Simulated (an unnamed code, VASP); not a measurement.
## Ru in VASP and in the unnamed code

```
CELL_PARAMETERS angstrom
1.70503 0.00000 0.00000
0.00000 1.70503 0.00000
0.00000 0.00000 2.73561
ATOMIC_POSITIONS crystal
Ru 0.50000 0.50000 0.00000
```

Alike in both runs: task relaxation of cell and atoms; functional PBE; k mesh 10 × 10 × 6; occupations gaussian, width 0.1 eV; no spin polarisation.

|  | VASP | unnamed code |
| --- | --- | --- |
| version | VASP 6.6.1 | unnamed code |
| potentials or method | VASP PAW PBE potentials, release 64 (Ru_pv), cutoff 600 eV | scalar-relativistic, plane waves, PAW |
| valence electrons in the cell | 14 | 16 |

VASP gave:

```
gap on the k mesh at the Fermi level, each at its own relaxed structure (eV) : none
relaxed volume (Å³/atom)                                                     : 15.82
relaxed cell length with the largest relative difference (Å)                 : 2.499
```

Task: Which values does the unnamed code return?

Result: gap on the k mesh at the Fermi level, each at its own relaxed structure (eV): none; relaxed volume (Å³/atom): 15.88; relaxed cell length with the largest relative difference (Å): 2.504.

A gap of «none» marks a metal or a gap that the smearing closes. VASP's potentials hold 14 valence electrons a cell and the unnamed code's 16, so a difference there can come from the potentials and not from the codes.

The k mesh is coarse, so the values compare programs but aren't converged. Noted on VASP's run: the volume moved by over 15 %.

Cost of the runs:

- unnamed code: 46 s of wall time on 1 thread of an Intel Xeon at 2.5 GHz (Skylake/Cascade Lake), started by `dft run input.yaml --threads 1 --pin off --max-ram 2560MiB --backend cpu --events-out ev --progress --plain --runs-dir out`.

Each run was timed once on a shared host, so it is rough. The unnamed code's time covers its whole relaxation, of 20 steps. The unnamed code was a development build. These times show the scale of the cost.
